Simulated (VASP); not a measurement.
Set up this calculation in VASP 6.6.1, as the native input.

```
Task                   : single point
Functional             : PBE
Potentials or basis    : VASP PAW PBE potentials, release 64 (La, O)
Cutoff                 : 600 eV
k mesh                 : 9 × 9 × 4
Occupations            : gaussian, width 0.02 eV
Spin                   : no spin polarisation
Dipole correction      : no
Further INCAR settings : ALGO = Normal; EDIFF = 1e-06; NBANDS = 28
```

The structure of La2O3 lies in POSCAR:

```
La2O3
1.0
    3.9405743560      0.0000000000      0.0000000000
   -1.9702871780      3.4126374978      0.0000000000
    0.0000000000      0.0000000000      6.1878350917
La O
2 3
Direct
    0.6666666667      0.3333333333      0.7526309775
    0.3333333333      0.6666666667      0.2473690225
    0.6666666667      0.3333333333      0.3546902257
    0.3333333333      0.6666666667      0.6453097743
    0.0000000000      0.0000000000      0.0000000000
```

The input as run:

INCAR

```
PREC     = Accurate       # precision mode
ENCUT    = 600            # plane-wave cutoff, eV
EDIFF    = 1E-6           # SCF threshold, eV
ISMEAR   = 0              # smearing method
SIGMA    = 0.02           # smearing width, eV
LREAL    = False          # projectors in reciprocal space
LASPH    = True           # aspherical terms in the spheres
NELM     = 200            # most SCF steps
ALGO     = Normal         # electronic algorithm
ISIF     = 2              # what is computed and relaxed
LWAVE    = False          # write WAVECAR
LCHARG   = True           # write CHGCAR
GGA      = PE             # functional
LELF     = True           # ELF
LVHAR    = True         
NBANDS   = 28             # bands
GGA_COMPAT= False        
LMAXMIX  = 6              # l up to which the mixer works
```

KPOINTS

```
regular mesh
0
Gamma
  9 9 4
```

Potentials or basis: VASP PAW PBE potentials, release 64 (La, O).

Launch:

```sh
$ cat potpaw_PBE.64/La/POTCAR potpaw_PBE.64/O/POTCAR > POTCAR
$ mpirun -np 1 vasp_std > vasp.out
```

Results of the run:

* Pressure: -0.4 GPa
* Largest force: 0.016 eV/Å
* Band gap on the k mesh: 3.88 eV (least direct gap 3.98 eV)

Caveat: spin-orbit coupling is left out, which moves the levels of the heavy elements.

Wall time 2.5 min on 1 thread of Intel(R) Xeon(R) Processor (Emerald Rapids) (shared host), peak memory 0.3 GiB.
